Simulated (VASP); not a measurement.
# AlGaN2 (P-4m2) in VASP: further runs

Runs on AlGaN2. Level: r2SCAN. Tasks: single point.

Everything below comes from runs of VASP 6.6.1. Logs are shortened: lines on timing, memory, paths and dates and some standing lists are left out, and cuts for length are marked.

### Step 1. The cell of the first run

The structure is tetragonal, space group P-4m2 (No. 115). The conventional cell has a = 3.047 Å, b = 3.047 Å, c = 4.490 Å, α = 90.00°, β = 90.00°, γ = 90.00°. Al (site symmetry -4m2) has 4 N at 1.86 Å within 2.5 Å. Ga (site symmetry -4m2) has 4 N at 1.92 Å within 2.6 Å. Within 2.5 Å of N (site symmetry 2mm) lie 2 Al at 1.86 Å and 2 Ga at 1.92 Å.

### Step 2. Single point, r2SCAN (strain -0.030 along x and y, +0.015 along z)

POSCAR

```
AlGaN2
1.0
    3.0466507372      0.0000000000      0.0000000000
    0.0000000000      3.0466507372      0.0000000000
    0.0000000000      0.0000000000      4.4901955091
Al Ga N
1 1 2
Direct
    0.5000000000      0.5000000000      0.5000000000
    0.0000000000      0.0000000000      0.0000000000
    0.5000000000      0.0000000000      0.7382648100
    0.0000000000      0.5000000000      0.2617351900
```

INCAR.step1

```
PREC = Accurate
ENCUT = 1460
ISMEAR = 0
SIGMA = 0.05
LREAL = F
LASPH = T
NELM = 120
NBANDS = 21
GGA = PE
ALGO = Normal
EDIFF = 1E-5
LWAVE = T
LCHARG = F
GGA_COMPAT = F
```

INCAR.step2

```
PREC = Accurate
ENCUT = 1460
EDIFF = 1E-6
ISMEAR = 0
SIGMA = 0.05
LREAL = F
LASPH = T
NELM = 120
ALGO = Normal
ISIF = 2
LWAVE = F
LCHARG = F
METAGGA = R2SCAN
LMIXTAU = T
NBANDS = 21
ISTART = 1
GGA_COMPAT = F
```

KPOINTS

```
Automatic mesh
0
Gamma
  8 8 6
```

Potentials or basis: VASP PAW PBE potentials, release 64 (Al, Ga_d, N_h).

On the command line:

```bash
cat potpaw_PBE.64/Al/POTCAR potpaw_PBE.64/Ga_d/POTCAR potpaw_PBE.64/N_h/POTCAR > POTCAR
cp INCAR.step1 INCAR
mpirun -np 1 vasp_std > vasp.out
cp INCAR.step2 INCAR
mpirun -np 1 vasp_std > vasp.out
```

OUTCAR:

```text
PREC = Accurate
   ENCUT = 1460
   EDIFF = 1E-6
   ISMEAR = 0
   LREAL = F
   LASPH = T
   NELM = 120
   ISIF = 2
   METAGGA = R2SCAN
   ISTART = 1

 ion  position               nearest neighbor table
   1  0.500  0.500  0.500-   3 1.86   4 1.86   3 1.86   4 1.86   2 3.11   2 3.11   2 3.11   2 3.11
                             2 3.11   2 3.11   2 3.11   2 3.11
   2  0.000  0.000  0.000-   3 1.92   4 1.92   4 1.92   3 1.92   1 3.11   1 3.11   1 3.11   1 3.11
                             1 3.11   1 3.11   1 3.11   1 3.11
   3  0.500  0.000  0.738-   1 1.86   1 1.86   2 1.92   2 1.92
   4  0.000  0.500  0.262-   1 1.86   1 1.86   2 1.92   2 1.92

  LATTYP: Found a simple tetragonal cell.
 ALAT       =     3.0466507372
 C/A-ratio  =     1.4738136716

  Lattice vectors:

 A1 = (   3.0466507372,   0.0000000000,   0.0000000000)
 A2 = (   0.0000000000,   3.0466507372,   0.0000000000)
 A3 = (   0.0000000000,   0.0000000000,   4.4901955091)

Analysis of symmetry for initial positions (statically):
=====================================================================
 Subroutine PRICEL returns:
 Original cell was already a primitive cell.

 Routine SETGRP: Setting up the symmetry group for a
 simple tetragonal supercell.

 Subroutine GETGRP returns: Found  8 space group operations
 (whereof  8 operations were pure point group operations)
 out of a pool of 16 trial point group operations.

The static configuration has the point symmetry D_2d.

Analysis of symmetry for dynamics (positions and initial velocities):
=====================================================================
 Subroutine PRICEL returns:
 Original cell was already a primitive cell.

 Routine SETGRP: Setting up the symmetry group for a
 simple tetragonal supercell.

 Subroutine GETGRP returns: Found  8 space group operations
 (whereof  8 operations were pure point group operations)
 out of a pool of 16 trial point group operations.

The dynamic configuration has the point symmetry D_2d.

 Subroutine INISYM returns: Found  8 space group operations
 (whereof  8 operations are pure point group operations),
 and found     1 'primitive' translations

----------------------------------------------------------------------------------------

                                     Primitive cell

  volume of cell :      41.6784

  direct lattice vectors                    reciprocal lattice vectors
     3.046650737  0.000000000  0.000000000     0.328229287  0.000000000  0.000000000
     0.000000000  3.046650737  0.000000000     0.000000000  0.328229287  0.000000000
     0.000000000  0.000000000  4.490195509     0.000000000  0.000000000  0.222707452

  length of vectors
     3.046650737  3.046650737  4.490195509     0.328229287  0.328229287  0.222707452

  position of ions in fractional coordinates (direct lattice)
     0.500000000  0.500000000  0.500000000
     0.000000000  0.000000000  0.000000000
     0.500000000  0.000000000  0.738264810
     0.000000000  0.500000000  0.261735190

  ion indices of the primitive-cell ions
   primitive index   ion index
                 1           1
                 2           2
                 3           3
                 4           4

----------------------------------------------------------------------------------------

 KPOINTS: Automatic mesh

Automatic generation of k-mesh.
 Grid dimensions read from file:
 generate k-points for:    8    8    6

 Generating k-lattice:

  Cartesian coordinates                     Fractional coordinates (reciprocal lattice)
     0.041028661  0.000000000  0.000000000     0.125000000  0.000000000  0.000000000
     0.000000000  0.041028661  0.000000000     0.000000000  0.125000000  0.000000000
     0.000000000  0.000000000  0.037117909     0.000000000  0.000000000  0.166666667

  Length of vectors
     0.041028661  0.041028661  0.037117909

  Shift w.r.t. Gamma in fractional coordinates (k-lattice)
     0.000000000  0.000000000  0.000000000

 Subroutine IBZKPT returns following result:
 ===========================================

 Found     60 irreducible k-points:

 Following reciprocal coordinates:
            Coordinates               Weight
  0.000000  0.000000  0.000000      1.000000
  0.125000  0.000000  0.000000      4.000000
  0.250000  0.000000  0.000000      4.000000
  0.375000  0.000000  0.000000      4.000000
  0.500000  0.000000  0.000000      2.000000
  0.125000  0.125000  0.000000      4.000000
[... 16 lines left out ...]
  0.375000  0.125000  0.166667     16.000000
  0.500000  0.125000  0.166667      8.000000
 [... further k-points ...]
   k-points           NKPTS =     60   k-points in BZ     NKDIM =     60   number of bands    NBANDS=     21
   number of dos      NEDOS =    301   number of ions     NIONS =      4
   total plane-waves  NPLWV =  89600
   dimension x,y,z NGX =    40 NGY =   40 NGZ =   56
   dimension x,y,z NGXF=    80 NGYF=   80 NGZF=  112
   ions per type =               1   1   2
[... 25 lines left out ...]
   EMIN   =  10.00;   EMAX   =-10.00  energy-range for DOS
   EFERMI =   0.00;   METHOD = LEGACY
   ISMEAR =     0;   SIGMA  =   0.05  broadening in eV -4-tet -1-fermi 0-gaus
   EFERMI_NEDOS =   21; number of points for ismear=-14 and -15
   IALGO  =     38    algorithm
   IMIX   =      4    mixing-type and parameters
     AMIX     =   0.40;   BMIX     =  1.00
     AMIX_MAG =   1.60;   BMIX_MAG =  1.00
  volume/ion in A,a.u.               =      10.42        70.31
  Fermi-wavevector in a.u.,A,eV,Ry     =   1.398822  2.643390 26.622556  1.956703
  Thomas-Fermi vector in A             =   2.521942
   LORBIT       =      0    0 simple, 1 ext, 2 COOP (PROOUT), +10 PAW based schemes
   METAGGA = R2SCAN    functional components
   LHFCALC =     F    Hartree Fock is set to
   AEXX    =    0.0000 exact exchange contribution
   IVDW    =     0    specifies the selected vdW correction
   LEPSILON=     F    determine dielectric tensor
   LRPA    =     F    only Hartree local field effects (RPA)
 non-spin polarized calculation
 Gauss-broadening in eV      SIGMA  =   0.05
  energy-cutoff  :     1460.00
  volume of cell :       41.68
 maximum number of plane-waves:      5324
 NGX is ok and might be reduce to    40

 number of electron      26.0000001 magnetization

 Free energy of the ion-electron system (eV)
  ---------------------------------------------------
  ext. energy  EPLUGINS =         0.00000000
  ---------------------------------------------------
  free energy    TOTEN  =       -40.99030222 eV

  energy without entropy =      -40.99030222  energy(sigma->0) =      -40.99030222

 E-fermi :   6.5469     XC(G=0): -12.3047

 val. band max:        6.2533410824   @ k =   0.0000   0.0000   0.0000
 cond. band min:       9.8908583951   @ k =   0.0000   0.0000   0.0000
 fundamental gap:      3.6375173127
 Fermi energy:         6.5469477404

 k-point     1 :       0.0000    0.0000    0.0000
  band No.  band energies     occupation
      1     -10.4445      2.00000
      2      -8.6983      2.00000
      3      -7.1338      2.00000
      4      -7.1338      2.00000
      5      -7.0653      2.00000
      6      -6.8960      2.00000
[... 13 lines left out ...]
     20      19.9417      0.00000
     21      23.0320      0.00000

 k-point     2 :       0.1250    0.0000    0.0000
  band No.  band energies     occupation
      1     -10.2978      2.00000
      2      -8.6974      2.00000
      3      -7.1547      2.00000
      4      -7.1304      2.00000
      5      -7.0347      2.00000
      6      -6.9098      2.00000
[... 13 lines left out ...]
     20      19.7430      0.00000
     21      22.4978      0.00000

 k-point     3 :       0.2500    0.0000    0.0000
  band No.  band energies     occupation
      1      -9.9015      2.00000
      2      -8.7123      2.00000
      3      -7.1565      2.00000
      4      -7.1220      2.00000
      5      -6.9482      2.00000
      6      -6.9430      2.00000
[... 13 lines left out ...]
     20      19.2296      0.00000
     21      21.2996      0.00000
[... 457 lines left out ...]
 k-point    23 :       0.3750    0.1250    0.1667
  band No.  band energies     occupation
      1      -9.2643      2.00000
      2      -8.7680      2.00000
      3      -7.1292      2.00000
      4      -7.0489      2.00000
      5      -7.0011      2.00000
      6      -6.7007      2.00000
[... 13 lines left out ...]
     20      19.5035      0.00000
     21      20.1433      0.00000

 k-point    24 :       0.5000    0.1250    0.1667
  band No.  band energies     occupation
      1      -9.0116      2.00000
      2      -8.8476      2.00000
      3      -7.1197      2.00000
      4      -7.0260      2.00000
      5      -7.0173      2.00000
      6      -6.4374      2.00000
[... 13 lines left out ...]
     20      19.6397      0.00000
     21      19.9213      0.00000

 [... further k-points ...]

------------------------ aborting loop because EDIFF is reached ----------------------------------------

  FORCE on cell =-STRESS in cart. coord.  units (eV):
  Direction    XX          YY          ZZ          XY          YZ          ZX
  --------------------------------------------------------------------------------------
  -------------------------------------------------------------------------------------
  Total        3.2278405      3.2278405      1.4333208      0.0000000      0.0000000      0.0000000
  in kB      124.0829337    124.0829337     55.0989608      0.0000000      0.0000000      0.0000000
  external PRESSURE =     101.0882761 kB  Pullay stress =       0.0000000 kB

 VOLUME and BASIS-vectors are now :
 -----------------------------------------------------------------------------
  energy-cutoff  :     1460.00
  volume of cell :       41.68
      direct lattice vectors                 reciprocal lattice vectors
     3.046650737  0.000000000  0.000000000     0.328229287  0.000000000  0.000000000
     0.000000000  3.046650737  0.000000000     0.000000000  0.328229287  0.000000000
     0.000000000  0.000000000  4.490195509     0.000000000  0.000000000  0.222707452

 POSITION                                       TOTAL-FORCE (eV/Angst)
 -----------------------------------------------------------------------------------
      1.52333      1.52333      2.24510         0.000000      0.000000      0.000000
      0.00000      0.00000      0.00000        -0.000000     -0.000000      0.000000
      1.52333      0.00000      3.31495         0.000000     -0.000000      0.080077
      0.00000      1.52333      1.17524         0.000000     -0.000000     -0.080077
 -----------------------------------------------------------------------------------
    total drift:                               -0.000000      0.000000      0.000000

  FREE ENERGIE OF THE ION-ELECTRON SYSTEM (eV)
  ---------------------------------------------------
  free  energy   TOTEN  =       -40.9903022163 eV

  energy  without entropy=      -40.9903022163  energy(sigma->0) =      -40.99030222
```

Wall time 9.7 min (1 thread of Intel Xeon Platinum 8259CL at 2.50GHz (Skylake/Cascade Lake), shared host); peak memory 0.5 GiB.

What came out:

```
Free energy            : -40.9903 eV
Pressure               : 10.1 GPa
Largest force          : 0.080 eV/Å
Band gap on the k mesh : 3.64 eV
```

Forces in eV/Å, atoms in the order of the input:
```
Al   0.000  0.000  0.000
Ga   0.000  0.000  0.000
N    0.000  0.000  0.080
N    0.000  0.000 -0.080
```

Stress tensor (GPa, compression positive):
```
12.41  0.00  0.00
 0.00 12.41  0.00
 0.00  0.00  5.51
```

Levels at points of the mesh, in eV from the valence-band top:
| k point | band 11 | band 12 | band 13 | band 14 | band 15 | band 16 |
| --- | --- | --- | --- | --- | --- | --- |
| (0.00, 0.00, 0.00) | -0.46 | 0.00 | 0.00 | 3.64 | 4.27 | 9.09 |
| (0.50, 0.00, 0.00) | -3.30 | -0.97 | -0.54 | 7.98 | 8.14 | 9.30 |
| (0.50, 0.50, 0.00) | -2.62 | -2.60 | -2.60 | 3.71 | 3.71 | 6.90 |
| (0.00, 0.00, 0.50) | -1.61 | -0.92 | -0.92 | 5.96 | 6.04 | 8.98 |
| (0.50, 0.00, 0.50) | -0.96 | -0.94 | -0.44 | 6.02 | 7.48 | 10.27 |
| (0.50, 0.50, 0.50) | -3.53 | -3.45 | -3.45 | 6.55 | 6.55 | 9.90 |

Caveat: the cell differs from its parent crystal (strain -0.030 along x and y, +0.015 along z); the stress differs along the axes, from 6 to 12 GPa; the PAW data sets were made with another functional, which shifts forces and pressure a little.

### Step 3. Single point, r2SCAN (strain -0.015 along x and y, -0.030 along z)

POSCAR

```
AlGaN2
1.0
    3.0937638930      0.0000000000      0.0000000000
    0.0000000000      3.0937638930      0.0000000000
    0.0000000000      0.0000000000      4.2911228018
Al Ga N
1 1 2
Direct
    0.5000000000      0.5000000000      0.5000000000
    0.0000000000      0.0000000000      0.0000000000
    0.5000000000      0.0000000000      0.7382648100
    0.0000000000      0.5000000000      0.2617351900
```

INCAR.step1

```
SYSTEM = AlGaN2
ALGO     = Normal         ! electronic algorithm
EDIFF    = 1E-5           ! SCF threshold, eV
ENCUT    = 1460           ! plane-wave cutoff, eV
GGA      = PE             ! functional
GGA_COMPAT= .FALSE.      
ISMEAR   = 0              ! smearing method
LASPH    = .TRUE.         ! aspherical terms in the spheres
LCHARG   = .FALSE.        ! write CHGCAR
LREAL    = .FALSE.        ! projectors in reciprocal space
LWAVE    = .TRUE.         ! write WAVECAR
NBANDS   = 21             ! bands
NELM     = 120            ! most SCF steps
PREC     = Accurate       ! precision mode
SIGMA    = 0.05           ! smearing width, eV
```

INCAR.step2

```
SYSTEM = AlGaN2
ALGO     = Normal         ! electronic algorithm
EDIFF    = 1E-6           ! SCF threshold, eV
ENCUT    = 1460           ! plane-wave cutoff, eV
GGA_COMPAT= .FALSE.      
ISIF     = 2              ! what is computed and relaxed
ISMEAR   = 0              ! smearing method
ISTART   = 1            
LASPH    = .TRUE.         ! aspherical terms in the spheres
LCHARG   = .FALSE.        ! write CHGCAR
LMIXTAU  = .TRUE.       
LREAL    = .FALSE.        ! projectors in reciprocal space
LWAVE    = .FALSE.        ! write WAVECAR
METAGGA  = R2SCAN         ! meta-GGA
NBANDS   = 21             ! bands
NELM     = 120            ! most SCF steps
PREC     = Accurate       ! precision mode
SIGMA    = 0.05           ! smearing width, eV
```

KPOINTS

```
k-points
0
G
  8 8 6
  0 0 0
```

Potentials or basis: VASP PAW PBE potentials, release 64 (Al, Ga_d, N_h).

On the command line:

```bash
cat potpaw_PBE.64/Al/POTCAR potpaw_PBE.64/Ga_d/POTCAR potpaw_PBE.64/N_h/POTCAR > POTCAR
cp INCAR.step1 INCAR
mpirun -np 1 vasp_std > vasp.out
cp INCAR.step2 INCAR
mpirun -np 1 vasp_std > vasp.out
```

Run time: 7.2 min. Hardware: 1 thread of Intel Xeon Platinum 8488C (Sapphire Rapids), shared host; peak memory 0.49 GiB.

It converged, with:

```
Free energy            : -40.9681 eV
Pressure               : 13.8 GPa
Largest force          : 0.041 eV/Å
Band gap on the k mesh : 3.85 eV
```

Forces on the atoms (eV/Å):
```
Al   0.000  0.000  0.000
Ga   0.000  0.000  0.000
N    0.000  0.000 -0.041
N    0.000  0.000  0.041
```

Stress tensor (GPa, compression positive):
```
13.23  0.00  0.00
 0.00 13.23  0.00
 0.00  0.00 15.06
```

Levels at points of the mesh, in eV from the valence-band top:
| k point | band 11 | band 12 | band 13 | band 14 | band 15 | band 16 |
| --- | --- | --- | --- | --- | --- | --- |
| (0.00, 0.00, 0.00) | -0.20 | 0.00 | 0.00 | 3.85 | 4.13 | 8.58 |
| (0.50, 0.00, 0.00) | -2.94 | -1.16 | -0.76 | 8.02 | 8.31 | 8.90 |
| (0.50, 0.50, 0.00) | -2.40 | -2.40 | -2.38 | 3.93 | 3.93 | 7.49 |
| (0.00, 0.00, 0.50) | -1.78 | -1.07 | -1.07 | 6.15 | 6.37 | 9.21 |
| (0.50, 0.00, 0.50) | -0.90 | -0.62 | -0.53 | 6.33 | 7.78 | 10.39 |
| (0.50, 0.50, 0.50) | -3.51 | -3.45 | -3.45 | 7.06 | 7.06 | 10.34 |

Caveat: the cell differs from its parent crystal (strain -0.015 along x and y, -0.030 along z); the cell stands under pressure; the PAW data sets were made with another functional, which shifts forces and pressure a little. A k mesh can miss the band edges.

### Step 4. Single point, r2SCAN (strain -0.015 along x and y, +0.030 along z)

Edit POSCAR of step 3 so:

```diff
@@ -4,3 +4,3 @@
     0.0000000000      3.0937638930      0.0000000000
-    0.0000000000      0.0000000000      4.2911228018
+    0.0000000000      0.0000000000      4.5565530782
 Al Ga N
```

INCAR.step1

```
  PREC = Accurate
  ENCUT = 1460
  ISMEAR = 0
  SIGMA = 0.05
  LREAL = F
  LASPH = T
  NELM = 120
  NBANDS = 21
  GGA = PE
  ALGO = Normal
  EDIFF = 1E-5
  LWAVE = T
  LCHARG = F
  GGA_COMPAT = F
```

INCAR.step2

```
  PREC = Accurate
  ENCUT = 1460
  EDIFF = 1E-6
  ISMEAR = 0
  SIGMA = 0.05
  LREAL = F
  LASPH = T
  NELM = 120
  ALGO = Normal
  ISIF = 2
  LWAVE = F
  LCHARG = F
  METAGGA = R2SCAN
  LMIXTAU = T
  NBANDS = 21
  ISTART = 1
  GGA_COMPAT = F
```

KPOINTS

```
Automatic mesh
0
Gamma
  8 8 6
```

On the command line:

```bash
cat potpaw_PBE.64/Al/POTCAR potpaw_PBE.64/Ga_d/POTCAR potpaw_PBE.64/N_h/POTCAR > POTCAR
cp INCAR.step1 INCAR
mpirun -np 1 vasp_std > vasp.out
cp INCAR.step2 INCAR
mpirun -np 1 vasp_std > vasp.out
```

Wall time 5.7 min (1 thread of Intel Xeon 6975P-C (Granite Rapids), shared host); peak memory 0.52 GiB.

It converged, with:

```yaml
Free_energy: -41.0511 eV
Pressure: -0.1 GPa
Largest_force: 0.077 eV/Å
Band_gap_on_the_k_mesh: 3.29 eV
```

Forces on the atoms (eV/Å):
```
Al   0.000  0.000  0.000
Ga   0.000  0.000  0.000
N    0.000  0.000  0.077
N    0.000  0.000 -0.077
```

Stress tensor (GPa, compression positive):
```
 2.20  0.00  0.00
 0.00  2.20  0.00
 0.00  0.00 -4.63
```

Levels at points of the mesh, in eV from the valence-band top:
```csv
k point,band 9,band 10,band 11,band 12,band 13,band 14,band 15,band 16,band 17,band 18
"(0.00, 0.00, 0.00)",-2.22,-2.22,-0.43,0.00,0.00,3.29,4.21,8.80,11.98,11.98
"(0.50, 0.00, 0.00)",-4.68,-3.20,-3.18,-0.94,-0.52,7.73,7.79,9.05,9.40,10.57
"(0.50, 0.50, 0.00)",-4.97,-2.53,-2.49,-2.49,-2.49,3.70,3.70,6.63,9.33,13.71
"(0.00, 0.00, 0.50)",-2.83,-1.53,-1.53,-0.90,-0.90,5.74,5.81,8.60,10.37,11.71
"(0.50, 0.00, 0.50)",-6.33,-1.12,-0.92,-0.90,-0.42,5.65,7.14,9.99,10.27,10.83
"(0.50, 0.50, 0.50)",-4.44,-4.06,-3.39,-3.28,-3.28,6.46,6.46,9.37,11.11,11.11
```

Caveat: the cell differs from its parent crystal (strain -0.015 along x and y, +0.030 along z); the stress differs along the axes, from -5 to 2 GPa; the PAW data sets were made with another functional, which shifts forces and pressure a little. A k mesh can miss the band edges.

### Step 5. The runs side by side

```csv
cell,gap on the mesh (eV),pressure (GPa),largest force (eV/Å)
"a = 3.047, b = 3.047, c = 4.490 Å, 4 atoms",3.64,10.1,0.08
"a = 3.094, b = 3.094, c = 4.291 Å, 4 atoms",3.85,13.8,0.04
"a = 3.094, b = 3.094, c = 4.557 Å, 4 atoms",3.29,-0.1,0.08
```

Alike in all rows: task single point; level r2SCAN; potentials or basis VASP PAW PBE potentials, release 64 (Al, Ga_d, N_h); no spin polarisation; k mesh 8 × 8 × 6; cutoff (eV) 1460; smearing gaussian 0.05 eV.

Caveats: the PAW data sets were made with another functional, which shifts forces and pressure a little; the stress differs along the axes, from 6 to 12 GPa (at least some runs); the cell stands under pressure (at least some runs); the stress differs along the axes, from -5 to 2 GPa (at least some runs).

Total energies depend on the potentials used, so only differences within one code and one set of settings carry meaning.
